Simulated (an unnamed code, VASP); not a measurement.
One calculation of ZrN, two programs

File INCAR:

```
PREC = Accurate
ENCUT = 520
EDIFF = 1E-8
ISMEAR = -1
SIGMA = 0.01
LREAL = F
LASPH = T
NELM = 120
ALGO = Normal
ISIF = 2
LWAVE = F
LCHARG = F
GGA = PE
LEFG = T
NBANDS = 16
GGA_COMPAT = F
```

KPOINTS

```
Automatic mesh
0
Gamma
  9 9 9
```

Contents of POSCAR:

```
ZrN
1.0
    0.0000000000      2.2617247222      2.3299146000
    2.2617247222      0.0000000000      2.3299146000
    2.2617247222      2.2617247222      0.0000000000
Zr N
1 1
Direct
    0.0000000000      0.0000000000      0.0000000000
    0.5000000000      0.5000000000      0.5000000000
```

Input for the unnamed code:

```yaml
crystal:
  lattice:
    - [0.0, 2.2617247222, 2.3299146]
    - [2.2617247222, 0.0, 2.3299146]
    - [2.2617247222, 2.2617247222, 0.0]
  atoms:
    - { symbol: Zr, position: [0.0, 0.0, 0.0] }
    - { symbol: "N", position: [0.5, 0.5, 0.5] }
kpoints:
  mp_grid: { grid: [9, 9, 9] }
scf:
  occupations: { method: fermi_dirac, width: 0.01 }
hamiltonian:
  xc: pbe
  pseudopotentials: { kind: paw }
output:
  forces: true
  stress: true
  eigenvalues: true
  efg: { contact_densities: true }
```

Change from the starting cell: z stretched by +2 % at fixed volume.

Alike in both runs: task electric field gradients; functional PBE; k mesh 9 × 9 × 9; occupations fermi-dirac, width 0.01 eV; no spin polarisation.

|  | VASP | unnamed code |
| --- | --- | --- |
| version | VASP 6.6.1 | unnamed code |
| potentials or method | VASP PAW PBE potentials, release 64 (Zr_sv, N) | PAW with the unnamed code's default frozen-core files, scalar-relativistic |
| plane-wave cutoff (eV) | 520 | 420 |
| valence electrons in the cell | 17 | 17 |

```csv
,VASP,unnamed code,unnamed code less VASP
pressure (GPa),5.2,4.9,-0.26
"traceless stress, the component that is largest in VASP (GPa)",-8.31,-8.26,+0.056
size of Vzz on the site where it differs most (V/Å²),10.4,10.1,-0.33
```
